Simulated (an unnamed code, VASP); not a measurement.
**Na: VASP beside the unnamed code**

Contents of INCAR:

```
SYSTEM = Na
PREC = Accurate
ENCUT = 500
EDIFF = 1E-6
ISMEAR = -1
SIGMA = 0.1
LREAL = .FALSE.
LASPH = .TRUE.
NELM = 200
ALGO = Normal
ISIF = 2
LWAVE = .FALSE.
LCHARG = .TRUE.
LNONCOLLINEAR = .TRUE.
MAGMOM = 0 0 0
LORBIT = 11
LSORBIT = .TRUE.
GGA_COMPAT = .FALSE.
LORBMOM = .TRUE.
LVHAR = .TRUE.
NBANDS = 18
```

The input KPOINTS:

```
regular mesh
0
G
  11 11 11
  0 0 0
```

The input POSCAR:

```
Na
1.0
    0.0000000000      2.5584005384      2.5584005384
    2.5584005384      0.0000000000      2.5584005384
    2.5584005384      2.5584005384      0.0000000000
Na
1
Direct
    0.0000000000      0.0000000000      0.0000000000
```

Input for the unnamed code:

```yaml
crystal:
  lattice:
    - [0.0, 2.5584005384, 2.5584005384]
    - [2.5584005384, 0.0, 2.5584005384]
    - [2.5584005384, 2.5584005384, 0.0]
  atoms:
    - { symbol: Na, position: [0.0, 0.0, 0.0] }
hamiltonian:
  xc: lda
  pseudopotentials:
    kind: paw_fr
    paw:
      Na: "pseudopotentials/Na.paw"
basis:
  ecutwfc: 420
  fft_grid_basis: typed
kpoints:
  mp_grid: { grid: [11, 11, 11], shift: [0, 0, 0] }
magnetization:
  noncollinear: true
  spin_orbit: true
scf:
  occupations: { method: fermi_dirac, width: 0.1 }
```

Alike in both runs: task single point; functional LDA; k mesh 11 × 11 × 11; occupations fermi-dirac, width 0.1 eV; non-collinear spin, spin-orbit coupling.

|  | VASP | unnamed code |
| --- | --- | --- |
| version | VASP 6.6.1 | unnamed code |
| potentials or method | VASP PAW LDA potentials, release 64 (Na_pv), cutoff 500 eV | plane waves (420 eV) with PAW, fully relativistic with spin-orbit coupling |
| valence electrons in the cell | 7 | 9 |

```csv
,VASP,unnamed code,unnamed code less VASP
net moment per atom (μB),0.00,0.00,0.000
```

LDA's correlation is that of Perdew and Zunger in VASP and of Perdew and Wang (1992) in the unnamed code. VASP's potentials hold 7 valence electrons a cell and the unnamed code's 9, so a difference there can come from the potentials and not from the codes.
